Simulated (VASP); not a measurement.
# GaN (F-43m) in VASP: notebook

The runs below take GaN through single point, relaxation of cell and atoms, with PBE.

Program: VASP 6.6.1. These are calculated values, not measurements. Logs are shortened: lines on timing, memory, paths and dates and some standing lists are left out, and cuts for length are marked.

## (1) The cell of the first run

Symmetry: F-43m, No. 216, cubic system. The conventional cell has a = 4.548 Å, b = 4.548 Å, c = 4.548 Å, α = 90.00°, β = 90.00°, γ = 90.00°. Within 2.6 Å of Ga (site symmetry -43m) lie 4 N at 1.97 Å. N (site symmetry -43m) has 4 Ga at 1.97 Å within 2.6 Å.

## (2) Single point, PBE

INCAR reads:

```
SYSTEM = GaN
  PREC = Accurate
  ENCUT = 520
  EDIFF = 1E-7
  ISMEAR = 0
  SIGMA = 0.02
  LREAL = .FALSE.
  LASPH = .TRUE.
  NELM = 80
  ALGO = Normal
  ISIF = 2
  LWAVE = .FALSE.
  LCHARG = .FALSE.
  GGA = PE
  NBANDS = 16
```

KPOINTS reads:

```
Automatic mesh
0
G
  10 10 10
  0 0 0
```

POSCAR reads:

```
GaN
1.0
    0.0000000000      2.2742385013      2.2742385013
    2.2742385013      0.0000000000      2.2742385013
    2.2742385013      2.2742385013      0.0000000000
Ga N
1 1
Direct
    0.0000000000      0.0000000000      0.0000000000
    0.2500000000      0.2500000000      0.2500000000
```

Potentials or basis: VASP PAW PBE potentials, release 64 (Ga_d, N).

Launch:

```sh
cat potpaw_PBE.64/Ga_d/POTCAR potpaw_PBE.64/N/POTCAR > POTCAR
mpirun -np 1 vasp_std > vasp.out
```

OUTCAR:

```text
SYSTEM = GaN
   PREC = Accurate
   ENCUT = 520
   EDIFF = 1E-7
   ISMEAR = 0
   LREAL = .FALSE.
   LASPH = .TRUE.
   NELM = 80
   ISIF = 2
   GGA = PE

 ion  position               nearest neighbor table
   1  0.000  0.000  0.000-   2 1.97   2 1.97   2 1.97   2 1.97
   2  0.250  0.250  0.250-   1 1.97   1 1.97   1 1.97   1 1.97

  LATTYP: Found a face centered cubic cell.
 ALAT       =     4.5484770026

  Lattice vectors:

 A1 = (   0.0000000000,   2.2742385013,   2.2742385013)
 A2 = (   2.2742385013,   0.0000000000,   2.2742385013)
 A3 = (   2.2742385013,   2.2742385013,   0.0000000000)

Analysis of symmetry for initial positions (statically):
=====================================================================
 Subroutine PRICEL returns:
 Original cell was already a primitive cell.

 Routine SETGRP: Setting up the symmetry group for a
 face centered cubic supercell.

 Subroutine GETGRP returns: Found 24 space group operations
 (whereof 24 operations were pure point group operations)
 out of a pool of 48 trial point group operations.

The static configuration has the point symmetry T_d .

Analysis of symmetry for dynamics (positions and initial velocities):
=====================================================================
 Subroutine PRICEL returns:
 Original cell was already a primitive cell.

 Routine SETGRP: Setting up the symmetry group for a
 face centered cubic supercell.

 Subroutine GETGRP returns: Found 24 space group operations
 (whereof 24 operations were pure point group operations)
 out of a pool of 48 trial point group operations.

The dynamic configuration has the point symmetry T_d .

 Subroutine INISYM returns: Found 24 space group operations
 (whereof 24 operations are pure point group operations),
 and found     1 'primitive' translations

----------------------------------------------------------------------------------------

                                     Primitive cell

  volume of cell :      23.5255

  direct lattice vectors                    reciprocal lattice vectors
     0.000000000  2.274238501  2.274238501    -0.219853810  0.219853810  0.219853810
     2.274238501  0.000000000  2.274238501     0.219853810 -0.219853810  0.219853810
     2.274238501  2.274238501  0.000000000     0.219853810  0.219853810 -0.219853810

  length of vectors
     3.216258933  3.216258933  3.216258933     0.380797970  0.380797970  0.380797970

  position of ions in fractional coordinates (direct lattice)
     0.000000000  0.000000000  0.000000000
     0.250000000  0.250000000  0.250000000

  ion indices of the primitive-cell ions
   primitive index   ion index
                 1           1
                 2           2

----------------------------------------------------------------------------------------

 KPOINTS: Automatic mesh

Automatic generation of k-mesh.
 Grid dimensions read from file:
 generate k-points for:   10   10   10

 Generating k-lattice:

  Cartesian coordinates                     Fractional coordinates (reciprocal lattice)
    -0.021985381  0.021985381  0.021985381     0.100000000  0.000000000  0.000000000
     0.021985381 -0.021985381  0.021985381     0.000000000  0.100000000  0.000000000
     0.021985381  0.021985381 -0.021985381     0.000000000  0.000000000  0.100000000

  Length of vectors
     0.038079797  0.038079797  0.038079797

  Shift w.r.t. Gamma in fractional coordinates (k-lattice)
     0.000000000  0.000000000  0.000000000

 Subroutine IBZKPT returns following result:
 ===========================================

 Found     47 irreducible k-points:

 Following reciprocal coordinates:
            Coordinates               Weight
  0.000000  0.000000  0.000000      1.000000
  0.100000  0.000000  0.000000      8.000000
  0.200000  0.000000  0.000000      8.000000
  0.300000  0.000000  0.000000      8.000000
  0.400000  0.000000  0.000000      8.000000
  0.500000  0.000000  0.000000      4.000000
[... 16 lines left out ...]
  0.300000  0.300000  0.000000      6.000000
  0.400000  0.300000  0.000000     24.000000
 [... further k-points ...]
   k-points           NKPTS =     47   k-points in BZ     NKDIM =     47   number of bands    NBANDS=     16
   number of dos      NEDOS =    301   number of ions     NIONS =      2
   total plane-waves  NPLWV =  13824
   dimension x,y,z NGX =    24 NGY =   24 NGZ =   24
   dimension x,y,z NGXF=    48 NGYF=   48 NGZF=   48
   ions per type =               1   1
   NGX,Y,Z   is equivalent  to a cutoff of  12.41, 12.41, 12.41 a.u.
   NGXF,Y,Z  is equivalent  to a cutoff of  24.81, 24.81, 24.81 a.u.
 SYSTEM =  GaN
   PREC   = accura    normal or accurate (medium, high low for compatibility)
   ISTART =      0    job   : 0-new  1-cont  2-samecut
   ICHARG =      2    charge: 1-file 2-atom 10-const
   ISPIN  =      1    spin polarized calculation?
   LNONCOLLINEAR =      F non collinear calculations
   LSORBIT =      F    spin-orbit coupling
   LASPH  =      T    aspherical Exc in radial PAW
   ENCUT  =  520.0 eV  38.22 Ry    6.18 a.u.   5.98  5.98  5.98*2*pi/ulx,y,z
   NELM   =     80;   NELMIN=  2; NELMDL= -5     # of ELM steps
   EDIFF  = 0.1E-06   stopping-criterion for ELM
   LREAL  =      F    real-space projection
   EDIFFG = 0.1E-05   stopping-criterion for IOM
   NSW    =      0    number of steps for IOM
   IBRION =     -1    ionic relax: 0-MD 1-quasi-New 2-CG
   NFREE  =      0    steps in history (QN), initial steepest desc. (CG)
   ISIF   =      2    stress and relaxation
   ISYM   =      2    0-nonsym 1-usesym 2-fastsym
   POTIM  = 0.5000    time-step for ionic-motion
   TEBEG  =    0.0;   TEEND  =   0.0 temperature during run
   PSTRESS=    0.0 pullay stress
   NELECT =      18.0000    total number of electrons
   NUPDOWN=      -1.0000    fix difference up-down
   EMIN   =  10.00;   EMAX   =-10.00  energy-range for DOS
   EFERMI =   0.00;   METHOD = LEGACY
   ISMEAR =     0;   SIGMA  =   0.02  broadening in eV -4-tet -1-fermi 0-gaus
   EFERMI_NEDOS =   21; number of points for ismear=-14 and -15
   IALGO  =     38    algorithm
   IMIX   =      4    mixing-type and parameters
     AMIX     =   0.40;   BMIX     =  1.00
     AMIX_MAG =   1.60;   BMIX_MAG =  1.00
  volume/ion in A,a.u.               =      11.76        79.38
  Fermi-wavevector in a.u.,A,eV,Ry     =   1.497337  2.829557 30.504523  2.242019
  Thomas-Fermi vector in A             =   2.609238
   LORBIT       =      0    0 simple, 1 ext, 2 COOP (PROOUT), +10 PAW based schemes
   GGA     = PE    functional components
   LHFCALC =     F    Hartree Fock is set to
   AEXX    =    0.0000 exact exchange contribution
   IVDW    =     0    specifies the selected vdW correction
   LEPSILON=     F    determine dielectric tensor
   LRPA    =     F    only Hartree local field effects (RPA)
 non-spin polarized calculation
 Gauss-broadening in eV      SIGMA  =   0.02
  energy-cutoff  :      520.00
  volume of cell :       23.53
 maximum number of plane-waves:       644
   NGX = 11   NGY = 11   NGZ = 11

 number of electron      17.9999986 magnetization

 Free energy of the ion-electron system (eV)
  ---------------------------------------------------
  ext. energy  EPLUGINS =         0.00000000
  ---------------------------------------------------
  free energy    TOTEN  =       -12.15355507 eV

  energy without entropy =      -12.15355507  energy(sigma->0) =      -12.15355507

 E-fermi :   5.0772     XC(G=0): -11.5206

 val. band max:        4.9868078992   @ k =   0.0000   0.0000   0.0000
 cond. band min:       6.5339487415   @ k =   0.0000   0.0000   0.0000
 fundamental gap:      1.5471408423
 Fermi energy:         5.0771961566

 k-point     1 :       0.0000    0.0000    0.0000
  band No.  band energies     occupation
      1     -10.7158      2.00000
      2      -8.4355      2.00000
      3      -8.4355      2.00000
      4      -8.4355      2.00000
      5      -8.1427      2.00000
      6      -8.1427      2.00000
[... 8 lines left out ...]
     15      23.6343      0.00000
     16      23.6343      0.00000

 k-point     2 :       0.1000    0.0000    0.0000
  band No.  band energies     occupation
      1     -10.6123      2.00000
      2      -8.4230      2.00000
      3      -8.4230      2.00000
      4      -8.3945      2.00000
      5      -8.1439      2.00000
      6      -8.1439      2.00000
[... 8 lines left out ...]
     15      22.3533      0.00000
     16      22.3533      0.00000

 k-point     3 :       0.2000    0.0000    0.0000
  band No.  band energies     occupation
      1     -10.3557      2.00000
      2      -8.3939      2.00000
      3      -8.3939      2.00000
      4      -8.2254      2.00000
      5      -8.1426      2.00000
      6      -8.1426      2.00000
[... 8 lines left out ...]
     15      21.5948      0.00000
     16      21.5948      0.00000

 k-point     4 :       0.3000    0.0000    0.0000
  band No.  band energies     occupation
      1     -10.0923      2.00000
      2      -8.3681      2.00000
      3      -8.3681      2.00000
      4      -8.1300      2.00000
      5      -8.1300      2.00000
      6      -7.8251      2.00000
[... 8 lines left out ...]
     15      22.0423      0.00000
     16      22.0423      0.00000
[... 324 lines left out ...]
 k-point    22 :      -0.2000    0.2000    0.0000
  band No.  band energies     occupation
      1     -10.0120      2.00000
      2      -8.3527      2.00000
      3      -8.3397      2.00000
      4      -8.1627      2.00000
      5      -8.1496      2.00000
      6      -7.6561      2.00000
[... 8 lines left out ...]
     15      22.0812      0.00000
     16      25.2071      0.00000

 k-point    23 :       0.3000    0.3000    0.0000
  band No.  band energies     occupation
      1      -9.9364      2.00000
      2      -8.2929      2.00000
      3      -8.2608      2.00000
      4      -8.2608      2.00000
      5      -8.0962      2.00000
      6      -7.6331      2.00000
[... 8 lines left out ...]
     15      26.7566      0.00000
     16      26.9879      0.00000

 k-point    24 :       0.4000    0.3000    0.0000
  band No.  band energies     occupation
      1      -9.8385      2.00000
      2      -8.3117      2.00000
      3      -8.2291      2.00000
      4      -8.2290      2.00000
      5      -8.0868      2.00000
      6      -7.1857      2.00000
[... 8 lines left out ...]
     15      26.8471      0.00000
     16      27.1165      0.00000

 [... further k-points ...]
[... 5 lines left out ...]
  --------------------------------------------------------------------------------------
  -------------------------------------------------------------------------------------
  Total        0.0123434      0.0123434      0.0123434      0.0000000     -0.0000000     -0.0000000
  in kB        0.8406315      0.8406315      0.8406315      0.0000000     -0.0000000     -0.0000000
  external PRESSURE =       0.8406315 kB  Pullay stress =       0.0000000 kB

 VOLUME and BASIS-vectors are now :
 -----------------------------------------------------------------------------
  energy-cutoff  :      520.00
  volume of cell :       23.53
      direct lattice vectors                 reciprocal lattice vectors
     0.000000000  2.274238501  2.274238501    -0.219853810  0.219853810  0.219853810
     2.274238501  0.000000000  2.274238501     0.219853810 -0.219853810  0.219853810
     2.274238501  2.274238501  0.000000000     0.219853810  0.219853810 -0.219853810

 POSITION                                       TOTAL-FORCE (eV/Angst)
 -----------------------------------------------------------------------------------
      0.00000      0.00000      0.00000        -0.000000     -0.000000      0.000000
      1.13712      1.13712      1.13712         0.000000      0.000000     -0.000000
 -----------------------------------------------------------------------------------
    total drift:                                0.000002      0.000002      0.000001

  FREE ENERGIE OF THE ION-ELECTRON SYSTEM (eV)
  ---------------------------------------------------
  free  energy   TOTEN  =       -12.1535550673 eV

  energy  without entropy=      -12.1535550673  energy(sigma->0) =      -12.15355507
```

It took 11 s on 1 thread of Intel Xeon 6975P-C, shared host; peak memory 0.14 GiB.

Results:

| Property | Result |
| --- | --- |
| Free energy | -12.1536 eV |
| Pressure | 0.1 GPa |
| Band gap on the k mesh | 1.55 eV, direct |

Levels at points of the mesh, in eV from the valence-band top:
| k point | band 7 | band 8 | band 9 | band 10 | band 11 | band 12 |
| --- | --- | --- | --- | --- | --- | --- |
| (0.00, 0.00, 0.00) | 0.00 | 0.00 | 0.00 | 1.55 | 10.13 | 10.13 |
| (0.50, 0.00, 0.00) | -6.86 | -0.93 | -0.93 | 4.45 | 8.59 | 10.22 |
| (0.50, 0.50, 0.00) | -6.01 | -2.61 | -2.61 | 3.34 | 6.50 | 11.52 |

## (3) Relaxation of cell and atoms, PBE

This run uses another cell than the first one, of 11.44 Å³/atom, 0.973 times its volume.

INCAR reads:

```
PREC = Accurate
ENCUT = 600
EDIFF = 1E-6
ISMEAR = 0
SIGMA = 0.02
LREAL = False
LASPH = True
NELM = 80
ALGO = Normal
ISIF = 3
LWAVE = False
LCHARG = False
GGA = PE
IBRION = 2
NSW = 100
EDIFFG = -0.005
```

KPOINTS reads:

```
Automatic mesh
0
Gamma
  10 10 10
```

POSCAR reads:

```
GaN
1.0
    0.0000000000      2.2535006100      2.2535006100
    2.2535006100      0.0000000000      2.2535006100
    2.2535006100      2.2535006100      0.0000000000
Ga N
1 1
Direct
    0.0000000000      0.0000000000      0.0000000000
    0.2500000000      0.2500000000      0.2500000000
```

Potentials or basis: VASP PAW PBE potentials, release 64 (Ga_d, N).

Launch:

```sh
cat potpaw_PBE.64/Ga_d/POTCAR potpaw_PBE.64/N/POTCAR > POTCAR
mpirun -np 1 vasp_std > vasp.out
```

It took 59 s on 1 thread of Intel Xeon 6975P-C, shared host; peak memory 0.17 GiB.

It converged, with:

```
Free energy                            : -12.1542 eV
Relaxed volume                         : 11.76 Å³/atom
Relaxed cell                           : a = 3.216 Å, b = 3.216 Å, c = 3.216 Å, α = 60.00°, β = 60.00°, γ = 60.00°
Space group after relaxing (to 0.05 Å) : F-43m (No. 216)
Energy gained by relaxing              : 4.7 meV/atom
Ionic steps                            : 7
Pressure after relaxing                : 0.0 GPa
Band gap on the k mesh                 : 1.55 eV, direct
```

The path:
| step | energy change (eV) | largest force (eV/Å) | pressure (GPa) | volume (Å³) |
| --- | --- | --- | --- | --- |
| 1 | 0.0000 | 0.0000 | 4.92 | 22.89 |
| 2 | -0.0029 | 0.0000 | -3.73 | 24.07 |
| 3 | -0.0095 | 0.0000 | -0.08 | 23.52 |
| 4 | -0.0095 | 0.0000 | 0.14 | 23.51 |
| 5 | -0.0095 | 0.0000 | 0.10 | 23.51 |
| 6 | -0.0095 | 0.0000 | 0.11 | 23.51 |
| 7 | -0.0095 | 0.0000 | 0.04 | 23.51 |

Final structure:
```cif
data_structure
_symmetry_space_group_name_H-M 'P 1'
_symmetry_Int_Tables_number 1
_cell_length_a 3.2156
_cell_length_b 3.2156
_cell_length_c 3.2156
_cell_angle_alpha 60.000
_cell_angle_beta 60.000
_cell_angle_gamma 60.000
_cell_volume 23.51
loop_
_atom_site_label
_atom_site_type_symbol
_atom_site_fract_x
_atom_site_fract_y
_atom_site_fract_z
_atom_site_occupancy
Ga1 Ga 0.00000 0.00000 0.00000 1
N1 N 0.25000 0.25000 0.25000 1
```

Levels at points of the mesh, in eV from the valence-band top:
| k point | band 5 | band 6 | band 7 | band 8 | band 9 | band 10 | band 11 | band 12 | band 13 |
| --- | --- | --- | --- | --- | --- | --- | --- | --- | --- |
| (0.00, 0.00, 0.00) | -13.13 | -13.13 | 0.00 | 0.00 | 0.00 | 1.55 | 10.13 | 10.13 | 10.13 |
| (0.50, 0.00, 0.00) | -13.09 | -11.88 | -6.86 | -0.93 | -0.93 | 4.46 | 8.59 | 10.23 | 10.23 |
| (0.50, 0.50, 0.00) | -13.06 | -11.45 | -6.01 | -2.61 | -2.61 | 3.34 | 6.50 | 11.52 | 13.68 |

A hybrid or GW would open this gap; PBE tends to underestimate it.
